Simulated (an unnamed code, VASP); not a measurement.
## One calculation of ZrO2, two programs

The input INCAR:

```
SYSTEM = ZrO2
PREC = Accurate
ENCUT = 600
EDIFF = 1E-6
ISMEAR = -1
SIGMA = 0.05
LREAL = .False.
LASPH = .True.
NELM = 120
ALGO = Normal
ISIF = 2
LWAVE = .False.
LCHARG = .True.
GGA = PS
IVDW = 13
LELF = .True.
LVHAR = .True.
NBANDS = 60
GGA_COMPAT = .False.
```

The input KPOINTS:

```
regular mesh
0
Gamma
  5 5 5
  0 0 0
```

POSCAR

```
ZrO2
1.0
    5.1141439252      0.0000000000      0.0000000000
    0.0000000000      5.1673841829      0.0000000000
   -0.8420719561      0.0000000000      5.2198881698
Zr O
4 8
Direct
    0.2762000000      0.4603000000      0.7090000000
    0.7238000000      0.9603000000      0.7910000000
    0.7238000000      0.5397000000      0.2910000000
    0.2762000000      0.0397000000      0.2090000000
    0.0694000000      0.1685000000      0.8463000000
    0.9306000000      0.6685000000      0.6537000000
    0.9306000000      0.8315000000      0.1537000000
    0.0694000000      0.3315000000      0.3463000000
    0.4490000000      0.7441000000      0.9792000000
    0.5510000000      0.2441000000      0.5208000000
    0.5510000000      0.2559000000      0.0208000000
    0.4490000000      0.7559000000      0.4792000000
```

input.yaml

```yaml
crystal:
  lattice:
    - [5.1141439252, 0.0, 0.0]
    - [0.0, 5.1673841829, 0.0]
    - [-0.8420719561, 0.0, 5.2198881698]
  atoms:
    - { symbol: Zr, position: [0.2762, 0.4603, 0.709] }
    - { symbol: Zr, position: [0.7238, 0.9603, 0.791] }
    - { symbol: Zr, position: [0.7238, 0.5397, 0.291] }
    - { symbol: Zr, position: [0.2762, 0.0397, 0.209] }
    - { symbol: O, position: [0.0694, 0.1685, 0.8463] }
    - { symbol: O, position: [0.9306, 0.6685, 0.6537] }
    - { symbol: O, position: [0.9306, 0.8315, 0.1537] }
    - { symbol: O, position: [0.0694, 0.3315, 0.3463] }
    - { symbol: O, position: [0.449, 0.7441, 0.9792] }
    - { symbol: O, position: [0.551, 0.2441, 0.5208] }
    - { symbol: O, position: [0.551, 0.2559, 0.0208] }
    - { symbol: O, position: [0.449, 0.7559, 0.4792] }
hamiltonian:
  xc: pbesol
  pseudopotentials: { kind: paw }
  dispersion: d4
kpoints:
  mp_grid: { grid: [5, 5, 5] }
scf:
  occupations: { method: fermi_dirac, width: 0.05 }
output:
  forces: true
  stress: true
  eigenvalues: true
  write_density: true
  write_potential: true
  elf: true
  volumetric_format: npy
```

Alike in both runs: task single point; functional PBEsol; dispersion D4; k mesh 5 × 5 × 5; occupations fermi-dirac, width 0.05 eV; no spin polarisation.

|  | VASP | unnamed code |
| --- | --- | --- |
| version | VASP 6.6.1 | unnamed code |
| potentials or method | VASP PAW PBE potentials, release 64 (Zr_sv, O) | unnamed-code PAW |
| plane-wave cutoff (eV) | 600 | 420 |
| valence electrons in the cell | 96 | 96 |

VASP gave:

| Item | Value |
| --- | --- |
| gap on the k mesh at the Fermi level (eV) | 3.69 |
| least direct gap on the mesh (eV) | 3.74 |
| pressure (GPa) | 1.4 |
| traceless stress, the component that is largest in VASP (GPa) | 0.54 |
| rms of the force components (eV/Å) | 0.078 |

What did the unnamed code give for the same quantities?

gap on the k mesh at the Fermi level (eV): 3.69; least direct gap on the mesh (eV): 3.74; pressure (GPa): 1.1; traceless stress, the component that is largest in VASP (GPa): 0.54; rms of the force components (eV/Å): 0.075.

VASP's potentials were made for PBE, not for PBEsol. Atom by atom the forces differ by 0.010 eV/Å (rms over components).

Noted on the unnamed code's run: odd divisions of the mesh miss points on the zone boundary, where band edges often lie, so the gap on the mesh can be too wide.

How long it took:

|  | VASP | unnamed code |
| --- | --- | --- |
| wall time | not given | 17 s |
| run on | 1 core | 2 threads |
| processor | Intel Xeon 6975P-C | Arm Neoverse V1 |
| launch command | `mpirun -np 1 vasp_std > vasp.out` | `dft run input.yaml --threads 2 --pin off --max-ram 5120MiB --backend cpu --events-out ev --progress --plain --runs-dir out` |

Each run was timed once on a shared host, so it is rough. A time includes anything else that the run computed. The unnamed code was a development build. These times show the scale of the cost.
